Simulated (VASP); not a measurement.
Input of a VASP 6.6.1 run:

The input INCAR:

```
SYSTEM = SrVO3
  PREC = Accurate
  ENCUT = 520
  EDIFF = 1E-6
  ISMEAR = 0
  SIGMA = 0.05
  LREAL = .FALSE.
  LASPH = .TRUE.
  NELM = 80
  ALGO = Normal
  ISIF = 2
  LWAVE = .FALSE.
  LCHARG = .FALSE.
  GGA = PE
  NBANDS = 28
```

KPOINTS

```
regular mesh
0
G
  8 8 8
  0 0 0
```

File POSCAR:

```
SrVO3
1.0
    3.8319541596      0.0000000000      0.0000000000
    0.0000000000      3.8319541596      0.0000000000
    0.0000000000      0.0000000000      3.8319541596
Sr V O
1 1 3
Direct
    0.5000000000      0.5000000000      0.5000000000
    0.0000000000      0.0000000000      0.0000000000
    0.5000000000      0.0000000000      0.0000000000
    0.0000000000      0.5000000000      0.0000000000
    0.0000000000      0.0000000000      0.5000000000
```

Potentials or basis: VASP PAW PBE potentials, release 64 (Sr_sv, V_sv, O).

The run is started by

```sh
$ cat potpaw_PBE.64/Sr_sv/POTCAR potpaw_PBE.64/V_sv/POTCAR potpaw_PBE.64/O/POTCAR > POTCAR
$ mpirun -np 1 vasp_std > vasp.out
```

Q: Estimate the pressure.

A: 4.8 GPa.

Q: What does it give for the band gap on the k mesh?

A: Zero (an odd number of electrons rules out a gap without spin polarisation).

Caveat: the cell stands under pressure; an odd number of electrons without spin polarisation forces a metal; a magnetic or distorted state may lie lower; the run has no spin polarisation; semilocal functionals often make such compounds metallic where correlation or magnetic order opens a gap, which also shifts bond lengths. With open d or f shells a metallic result of PBE can be an artefact of self-interaction; +U or a hybrid may open a gap.

Timing: the PBE single point behind this (5 atoms in its input) needed 40 s of wall time on one MPI rank of Intel Xeon Platinum 8488C (Sapphire Rapids). The host was shared with other jobs.
